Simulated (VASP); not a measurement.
ZrO2, 3 atoms in the cell. It takes space group Fm-3m (No. 225, cubic). Conventional cell: a = 5.088 Å, b = 5.088 Å, c = 5.088 Å, α = 90.00°, β = 90.00°, γ = 90.00°. Zr (site symmetry m-3m) has 8 O at 2.20 Å within 2.9 Å. O (site symmetry -43m) has 4 Zr at 2.20 Å and 6 O at 2.54 Å within 2.9 Å. 

- Program: VASP 6.6.1
- Task: single point
- Functional: PBE
- Dispersion: D3(BJ)
- Potentials or basis: VASP PAW PBE potentials, release 64 (Zr_sv, O)
- Cutoff: 600 eV
- k mesh: 9 × 9 × 9
- Occupations: fermi-dirac, width 0.05 eV
- Spin: no spin polarisation
- Dipole correction: no
- Further INCAR settings: ALGO = Normal; EDIFF = 1e-06; NBANDS = 19

Potentials or basis: VASP PAW PBE potentials, release 64 (Zr_sv, O).

Command:

```sh
$ cat potpaw_PBE.64/Zr_sv/POTCAR potpaw_PBE.64/O/POTCAR > POTCAR
$ mpirun -np 1 vasp_std > vasp.out
```

Hardware: 1 thread of Intel Xeon 8259CL (shared host).

Question: Estimate the wall time of this run.

Answer: Wall time 29 s on 1 thread of Intel Xeon 8259CL (shared host), peak memory 0.19 GiB. Counts: scf iterations 15, k points 35.
